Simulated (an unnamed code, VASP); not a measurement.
**AlRu: VASP beside the unnamed code**

```xyz
6
Lattice="0.0000 -3.0041 0.0000 0.0000 0.0000 -3.0041 9.0123 -0.5007 -0.5007" Properties=species:S:1:pos:R:3 pbc="T T T"
Al    2.2529    0.0000    0.0000
Al    5.2570    0.0000    0.0000
Al    8.2611    0.0000    0.0000
Ru    0.7509   -1.5020   -1.5020
Ru    3.7550   -1.5020   -1.5020
Ru    6.7590   -1.5020   -1.5020
```

Alike in both runs: task single point; functional PBE; k mesh 20 × 20 × 7; occupations gaussian, width 0.15 eV; no spin polarisation.

```csv
,VASP,unnamed code
version,VASP 6.6.1,unnamed code
potentials or method,"VASP PAW PBE potentials, release 64 (Al, Ru_pv)","scalar-relativistic, plane waves, PAW"
plane-wave cutoff (eV),520,420
valence electrons in the cell,51,57
```

|  | VASP | unnamed code | unnamed code less VASP |
| --- | --- | --- | --- |
| gap on the k mesh at the Fermi level (eV) | none | none | - |
| pressure (GPa) | 6.7 | 6.7 | +0.01 |
| traceless stress, the component that is largest in VASP (GPa) | 10.17 | 10.14 | -0.033 |
| rms of the force components (eV/Å) | 1.997 | 1.983 | -0.0142 |

Atom by atom the forces differ by 0.015 eV/Å (rms over components). A gap of «none» marks a metal or a gap that the smearing closes. VASP's potentials hold 51 valence electrons a cell and the unnamed code's 57, so a difference there can come from the potentials and not from the codes.

Run times:

- unnamed code: 64 s of wall time on 2 threads of an Arm Neoverse V2, started by `dft run input.yaml --threads 2 --pin off --max-ram 5120MiB --backend cpu --events-out ev --progress --plain --runs-dir out`.

Each time is that of a single run on a host shared with other jobs, which can slow it. A run may also have computed things that aren't shown. The unnamed code was a development build. These times show the scale of the cost.
